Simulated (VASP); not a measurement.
# Si2Bi2S (P-3m1) in VASP: a series of runs, part 2 of 2

VASP 6.6.1. Earlier steps stand in the parts before.

**3. Single point, PBE**

This run uses another cell than the first one, of 25.85 Å³/atom.

File INCAR:

```
SYSTEM = Si2Bi2S
PREC     = Accurate       ! precision mode
ENCUT    = 520            ! plane-wave cutoff, eV
EDIFF    = 1E-6           ! SCF threshold, eV
ISMEAR   = 0              ! smearing method
SIGMA    = 0.1            ! smearing width, eV
LREAL    = .False.        ! projectors in reciprocal space
LASPH    = .True.         ! aspherical terms in the spheres
NELM     = 60             ! most SCF steps
ALGO     = Normal         ! electronic algorithm
ISIF     = 2              ! what is computed and relaxed
LWAVE    = .False.        ! write WAVECAR
LCHARG   = .False.        ! write CHGCAR
GGA      = PE             ! functional
NBANDS   = 30             ! bands
```

File KPOINTS:

```
regular mesh
0
Gamma
  6 6 4
  0 0 0
```

File POSCAR:

```
Si2Bi2S
1.0
    4.4848385300      0.0000000000      0.0000000000
   -2.2424192600      3.8839841000      0.0000000000
    0.0000000000      0.0000000000      7.4198055600
Si Bi S
2 2 1
Direct
    0.6666666700      0.3333333300      0.3642716700
    0.3333333300      0.6666666700      0.6357283300
    0.6666666700      0.3333333300      0.7269212000
    0.3333333300      0.6666666700      0.2730788000
    0.0000000000      0.0000000000      0.0000000000
```

Potentials or basis: VASP PAW PBE potentials, release 64 (Si, Bi_d, S).

Launch:

```sh
$ cat potpaw_PBE.64/Si/POTCAR potpaw_PBE.64/Bi_d/POTCAR potpaw_PBE.64/S/POTCAR > POTCAR
$ mpirun -np 1 vasp_std > vasp.out
```

OUTCAR:

```text
SYSTEM = Si2Bi2S
   PREC = Accurate
   ENCUT = 520
   EDIFF = 1E-6
   ISMEAR = 0
   LREAL = .False.
   LASPH = .True.
   NELM = 60
   ISIF = 2
   GGA = PE

 ion  position               nearest neighbor table
   1  0.667  0.333  0.364-   4 2.68   4 2.68   4 2.68   3 2.69
   2  0.333  0.667  0.636-   3 2.68   3 2.68   3 2.68   4 2.69
   3  0.667  0.333  0.727-   2 2.68   2 2.68   2 2.68   1 2.69   5 3.29   5 3.29   5 3.29
   4  0.333  0.667  0.273-   1 2.68   1 2.68   1 2.68   2 2.69   5 3.29   5 3.29   5 3.29
   5  0.000  0.000  0.000-   3 3.29   4 3.29   4 3.29   3 3.29   3 3.29   4 3.29

  LATTYP: Found a hexagonal cell.
 ALAT       =     4.4848385300
 C/A-ratio  =     1.6544197768

  Lattice vectors:

 A1 = (   4.4848385300,   0.0000000000,   0.0000000000)
 A2 = (  -2.2424192600,   3.8839841000,   0.0000000000)
 A3 = (   0.0000000000,   0.0000000000,   7.4198055600)

Analysis of symmetry for initial positions (statically):
=====================================================================
 Subroutine PRICEL returns:
 Original cell was already a primitive cell.

 Routine SETGRP: Setting up the symmetry group for a
 hexagonal supercell.

 Subroutine GETGRP returns: Found 12 space group operations
 (whereof 12 operations were pure point group operations)
 out of a pool of 24 trial point group operations.

The static configuration has the point symmetry D_3d.

Analysis of symmetry for dynamics (positions and initial velocities):
=====================================================================
 Subroutine PRICEL returns:
 Original cell was already a primitive cell.

 Routine SETGRP: Setting up the symmetry group for a
 hexagonal supercell.

 Subroutine GETGRP returns: Found 12 space group operations
 (whereof 12 operations were pure point group operations)
 out of a pool of 24 trial point group operations.

The dynamic configuration has the point symmetry D_3d.

 Subroutine INISYM returns: Found 12 space group operations
 (whereof 12 operations are pure point group operations),
 and found     1 'primitive' translations

----------------------------------------------------------------------------------------

                                     Primitive cell

  volume of cell :     129.2459

  direct lattice vectors                    reciprocal lattice vectors
     4.484838530  0.000000000  0.000000000     0.222973468  0.128733791  0.000000000
    -2.242419260  3.883984100  0.000000000     0.000000000  0.257467583  0.000000000
     0.000000000  0.000000000  7.419805560     0.000000000  0.000000000  0.134774421

  length of vectors
     4.484838530  4.484838528  7.419805560     0.257467583  0.257467583  0.134774421

  position of ions in fractional coordinates (direct lattice)
     0.666666670  0.333333330  0.364271670
     0.333333330  0.666666670  0.635728330
     0.666666670  0.333333330  0.726921200
     0.333333330  0.666666670  0.273078800
     0.000000000  0.000000000  0.000000000

  ion indices of the primitive-cell ions
   primitive index   ion index
                 1           1
                 2           2
                 3           3
                 4           4
                 5           5

----------------------------------------------------------------------------------------

[... 27 lines left out ...]
  0.166667 -0.000000  0.000000      6.000000
  0.333333 -0.000000  0.000000      6.000000
  0.500000  0.000000  0.000000      3.000000
  0.166667  0.166667  0.000000      6.000000
  0.333333  0.166667  0.000000     12.000000
[... 16 lines left out ...]
  0.333333  0.166667  0.500000     12.000000
  0.333333  0.333333  0.500000      2.000000
   k-points           NKPTS =     24   k-points in BZ     NKDIM =     24   number of bands    NBANDS=     30
   number of dos      NEDOS =    301   number of ions     NIONS =      5
   total plane-waves  NPLWV =  72576
   dimension x,y,z NGX =    36 NGY =   36 NGZ =   56
   dimension x,y,z NGXF=    72 NGYF=   72 NGZF=  112
   ions per type =               2   2   1
   NGX,Y,Z   is equivalent  to a cutoff of  13.34, 13.34, 12.55 a.u.
   NGXF,Y,Z  is equivalent  to a cutoff of  26.69, 26.69, 25.09 a.u.
 SYSTEM =  Si2Bi2S
   PREC   = accura    normal or accurate (medium, high low for compatibility)
   ISTART =      0    job   : 0-new  1-cont  2-samecut
   ICHARG =      2    charge: 1-file 2-atom 10-const
   ISPIN  =      1    spin polarized calculation?
   LNONCOLLINEAR =      F non collinear calculations
   LSORBIT =      F    spin-orbit coupling
   LASPH  =      T    aspherical Exc in radial PAW
   ENCUT  =  520.0 eV  38.22 Ry    6.18 a.u.   8.34  8.34 13.80*2*pi/ulx,y,z
   NELM   =     60;   NELMIN=  2; NELMDL= -5     # of ELM steps
   EDIFF  = 0.1E-05   stopping-criterion for ELM
   LREAL  =      F    real-space projection
   EDIFFG = 0.1E-04   stopping-criterion for IOM
   NSW    =      0    number of steps for IOM
   IBRION =     -1    ionic relax: 0-MD 1-quasi-New 2-CG
   NFREE  =      0    steps in history (QN), initial steepest desc. (CG)
   ISIF   =      2    stress and relaxation
   ISYM   =      2    0-nonsym 1-usesym 2-fastsym
   POTIM  = 0.5000    time-step for ionic-motion
   TEBEG  =    0.0;   TEEND  =   0.0 temperature during run
   PSTRESS=    0.0 pullay stress
   NELECT =      44.0000    total number of electrons
   NUPDOWN=      -1.0000    fix difference up-down
   EMIN   =  10.00;   EMAX   =-10.00  energy-range for DOS
   EFERMI =   0.00;   METHOD = LEGACY
   ISMEAR =     0;   SIGMA  =   0.10  broadening in eV -4-tet -1-fermi 0-gaus
   EFERMI_NEDOS =   21; number of points for ismear=-14 and -15
   IALGO  =     38    algorithm
   IMIX   =      4    mixing-type and parameters
     AMIX     =   0.40;   BMIX     =  1.00
     AMIX_MAG =   1.60;   BMIX_MAG =  1.00
  volume/ion in A,a.u.               =      25.85       174.44
  Fermi-wavevector in a.u.,A,eV,Ry     =   1.143107  2.160159 17.778639  1.306693
  Thomas-Fermi vector in A             =   2.279803
   LORBIT       =      0    0 simple, 1 ext, 2 COOP (PROOUT), +10 PAW based schemes
   GGA     = PE    functional components
   LHFCALC =     F    Hartree Fock is set to
   AEXX    =    0.0000 exact exchange contribution
   IVDW    =     0    specifies the selected vdW correction
   LEPSILON=     F    determine dielectric tensor
   LRPA    =     F    only Hartree local field effects (RPA)
 non-spin polarized calculation
 Gauss-broadening in eV      SIGMA  =   0.10
  energy-cutoff  :      520.00
  volume of cell :      129.25
 maximum number of plane-waves:      3508
 NGX is ok and might be reduce to    36

 number of electron      44.0000003 magnetization

 Free energy of the ion-electron system (eV)
  ---------------------------------------------------
  ext. energy  EPLUGINS =         0.00000000
  ---------------------------------------------------
  free energy    TOTEN  =       -19.45882663 eV

  energy without entropy =      -19.44283211  energy(sigma->0) =      -19.45082937

 E-fermi :   5.7344     XC(G=0):  -9.5588

 val. band max:        5.6941737072   @ k =  -0.1667   0.5000   0.2500
 cond. band min:       5.7369311019   @ k =   0.3333   0.1667   0.0000
 fundamental gap:      0.0427573947
 Fermi energy:         5.7343528992

 k-point     1 :       0.0000    0.0000    0.0000
  band No.  band energies     occupation
      1     -16.9184      2.00000
      2     -16.9138      2.00000
      3     -16.8891      2.00000
      4     -16.8891      2.00000
      5     -16.8795      2.00000
      6     -16.8795      2.00000
[... 781 lines left out ...]
     29      11.0428      0.00000
     30      11.5467      0.00000

------------------------ aborting loop because EDIFF is reached ----------------------------------------

  FORCE on cell =-STRESS in cart. coord.  units (eV):
  Direction    XX          YY          ZZ          XY          YZ          ZX
  --------------------------------------------------------------------------------------
  -------------------------------------------------------------------------------------
  Total        4.4377685      4.4377685      5.8673460      0.0000000      0.0000000      0.0000000
  in kB       55.0121278     55.0121278     72.7336702      0.0000001      0.0000000      0.0000000
  external PRESSURE =      60.9193086 kB  Pullay stress =       0.0000000 kB

 VOLUME and BASIS-vectors are now :
 -----------------------------------------------------------------------------
  energy-cutoff  :      520.00
  volume of cell :      129.25
      direct lattice vectors                 reciprocal lattice vectors
     4.484838530  0.000000000  0.000000000     0.222973468  0.128733791  0.000000000
    -2.242419260  3.883984100  0.000000000     0.000000000  0.257467583  0.000000000
     0.000000000  0.000000000  7.419805560     0.000000000  0.000000000  0.134774421

 POSITION                                       TOTAL-FORCE (eV/Angst)
 -----------------------------------------------------------------------------------
      2.24242      1.29466      2.70282        -0.000000      0.000000     -0.281021
     -0.00000      2.58932      4.71698        -0.000000      0.000000      0.281021
      2.24242      1.29466      5.39361         0.000000      0.000000      2.413078
     -0.00000      2.58932      2.02619         0.000000     -0.000000     -2.413078
      0.00000      0.00000      0.00000        -0.000000      0.000000      0.000000
 -----------------------------------------------------------------------------------
    total drift:                               -0.000000      0.000000     -0.000000

  FREE ENERGIE OF THE ION-ELECTRON SYSTEM (eV)
  ---------------------------------------------------
  free  energy   TOTEN  =       -19.4588266253 eV

  energy  without entropy=      -19.4428321063  energy(sigma->0) =      -19.45082937
```

Run time: 2.7 min. Hardware: 1 thread of Intel Xeon 8259CL, shared host; peak memory 0.3 GiB.

What came out:

* Free energy: -19.4588 eV
* Pressure: 6.1 GPa
* Largest force: 2.413 eV/Å
* Band gap on the k mesh: zero (bands 22 and 23 overlap by 0.81 eV)

Forces in eV/Å, atoms in the order of the input:
```
Si   0.000  0.000 -0.281
Si   0.000  0.000  0.281
Bi   0.000  0.000  2.413
Bi   0.000  0.000 -2.413
S    0.000  0.000  0.000
```

Stress tensor (GPa, compression positive):
```
5.50 0.00 0.00
0.00 5.50 0.00
0.00 0.00 7.27
```

Caveat: the cell stands under pressure; spin-orbit coupling is left out, which moves the levels of the heavy elements; forces of over 1 eV/Å act on the atoms, so gaps and moduli don't describe the material at rest.

**4. Single point, PBE**

This run uses another cell than the first one, of 23.64 Å³/atom.

File INCAR:

```
SYSTEM = Si2Bi2S
PREC = Accurate
ENCUT = 520
EDIFF = 1E-6
ISMEAR = 0
SIGMA = 0.1
LREAL = .False.
LASPH = .True.
NELM = 80
ALGO = Normal
ISIF = 2
LWAVE = .False.
LCHARG = .True.
GGA = PE
LELF = .True.
LVHAR = .True.
NBANDS = 30
```

File KPOINTS:

```
regular mesh
0
Gamma
  12 12 4
  0 0 0
```

File POSCAR:

```
Si2Bi2S
1.0
    3.7674133330      0.0000000000      0.0000000000
   -1.8837066665      3.2626756529      0.0000000000
    0.0000000000      0.0000000000      9.6158764085
Si Bi S
2 2 1
Direct
    0.6666666667      0.3333333333      0.4464038757
    0.3333333333      0.6666666667      0.5535961243
    0.6666666667      0.3333333333      0.7911485817
    0.3333333333      0.6666666667      0.2088514183
    0.0000000000      0.0000000000      0.0000000000
```

Launch:

```sh
$ cat potpaw_PBE.64/Si/POTCAR potpaw_PBE.64/Bi_d/POTCAR potpaw_PBE.64/S/POTCAR > POTCAR
$ mpirun -np 1 vasp_std > vasp.out
```

It took 6.1 min on 1 thread of Intel Xeon 8259CL, shared host; peak memory 0.36 GiB.

Results (log left out):

| Property | Result |
| --- | --- |
| Free energy | -21.8818 eV |
| Pressure | -0.1 GPa |
| Largest force | 0.007 eV/Å |
| Band gap on the k mesh | zero (bands 22 and 23 overlap by 2.53 eV) |

Forces in eV/Å, atoms in the order of the input:
```
Si   0.000  0.000  0.007
Si   0.000  0.000 -0.007
Bi   0.000  0.000  0.001
Bi   0.000  0.000 -0.001
S    0.000  0.000  0.000
```

Levels at points of the mesh, in eV from the Fermi level:
| k point | band 20 | band 21 | band 22 | band 23 | band 24 | band 25 |
| --- | --- | --- | --- | --- | --- | --- |
| (0.00, 0.00, 0.00) | -0.79 | -0.76 | 1.71 | 2.37 | 2.37 | 2.64 |
| (0.50, 0.00, 0.00) | -2.24 | -2.16 | -2.09 | 0.10 | 0.55 | 1.70 |
| (0.00, 0.00, 0.50) | -0.74 | 1.00 | 1.14 | 1.87 | 1.87 | 2.87 |
| (0.50, 0.00, 0.50) | -2.50 | -1.84 | -0.36 | 0.17 | 0.98 | 1.06 |

Caveat: spin-orbit coupling is left out, which moves the levels of the heavy elements.

**5. The runs side by side**

| cell | k mesh | gap on the mesh (eV) | pressure (GPa) | largest force (eV/Å) |
| --- | --- | --- | --- | --- |
| a = 3.785, b = 3.785, c = 9.501 Å, angles 90.0, 90.0, 120.0°, 5 atoms, atomic positions A | 6 × 6 × 4 | none | -0.1 | - |
| a = 4.485, b = 4.485, c = 7.420 Å, angles 90.0, 90.0, 120.0°, 5 atoms, atomic positions B | 6 × 6 × 4 | none | 6.1 | 2.41 |
| a = 3.767, b = 3.767, c = 9.616 Å, angles 90.0, 90.0, 120.0°, 5 atoms, atomic positions C | 12 × 12 × 4 | none | -0.1 | 0.01 |

Alike in all rows: task single point; level PBE; potentials or basis VASP PAW PBE potentials, release 64 (Si, Bi_d, S); no spin polarisation; cutoff (eV) 520; smearing gaussian 0.1 eV.

Caveats: spin-orbit coupling is left out, which moves the levels of the heavy elements; the cell stands under pressure (at least some runs); forces of over 1 eV/Å act on the atoms, so gaps and moduli don't describe the material at rest (at least some runs).

Absolute energies hang on the potentials; compare differences alone.

The gap in the log of VASP goes by the Fermi energy; the results here count the filled bands.